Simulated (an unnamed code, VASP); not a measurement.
This is a calculation of Ag for the unnamed code.

The input input.yaml:

```yaml
crystal:
  lattice:
    - [1.4730471633, 0.8504641763, 7.20465]
    - [-1.4730471633, 0.8504641763, 7.20465]
    - [0.0, -1.7009283525, 7.20465]
  atoms:
    - { symbol: Ag, position: [0.222281, 0.222281, 0.222281] }
    - { symbol: Ag, position: [0.777719, 0.777719, 0.777719] }
    - { symbol: Ag, position: [0.0, 0.0, 0.0] }
hamiltonian:
  xc: pbe
  pseudopotentials: { kind: paw }
kpoints:
  mp_grid: { grid: [10, 10, 10] }
scf:
  occupations: { method: fermi_dirac, width: 0.05 }
output:
  forces: true
  stress: true
  eigenvalues: true
```

Potentials or basis: unnamed-code PAW.

Command:

```console
$ dft run input.yaml --threads 2 --pin off --max-ram 5120MiB --backend cpu --events-out ev --progress --plain --runs-dir out
```

Q: Set up the same calculation for VASP 6.6.1. Potentials there: VASP PAW PBE potentials, release 64 (Ag).

A: As run (the cutoff follows the program's own potentials):

Contents of INCAR:

```
SYSTEM = Ag
PREC = Accurate
ENCUT = 520
EDIFF = 1E-6
ISMEAR = -1
SIGMA = 0.05
LREAL = .False.
LASPH = .True.
NELM = 100
ALGO = Fast
ISIF = 2
LWAVE = .False.
LCHARG = .True.
GGA = PE
LELF = .True.
LVHAR = .True.
NBANDS = 24
```

File KPOINTS:

```
regular mesh
0
Gamma
  10 10 10
  0 0 0
```

File POSCAR:

```
Ag
1.0
    1.4730471633      0.8504641763      7.2046500000
   -1.4730471633      0.8504641763      7.2046500000
    0.0000000000     -1.7009283525      7.2046500000
Ag
3
Direct
    0.2222810000      0.2222810000      0.2222810000
    0.7777190000      0.7777190000      0.7777190000
    0.0000000000      0.0000000000      0.0000000000
```

Potentials or basis: VASP PAW PBE potentials, release 64 (Ag).

The run is started by

```console
$ cat potpaw_PBE.64/Ag/POTCAR > POTCAR
$ mpirun -np 1 vasp_std > vasp.out
```

Both were run:

|  | VASP | unnamed code | unnamed code less VASP |
| --- | --- | --- | --- |
| gap on the k mesh at the Fermi level (eV) | none | none | - |
| pressure (GPa) | -0.7 | -0.7 | +0.05 |
| traceless stress, the component that is largest in VASP (GPa) | -0.35 | -0.35 | +0.001 |

A gap of «none» marks a metal or a gap that the smearing closes. VASP's potentials hold 33 valence electrons a cell and the unnamed code's 57, so a difference there can come from the potentials and not from the codes.

Cost of the runs:

- unnamed code: 4.3 s of wall time on 2 threads of an Arm Neoverse V1, started by `dft run input.yaml --threads 2 --pin off --max-ram 5120MiB --backend cpu --events-out ev --progress --plain --runs-dir out`.

Each run was timed once on a shared host, so it is rough. A time includes anything else that the run computed. The unnamed code was a development build. These times show the scale of the cost.
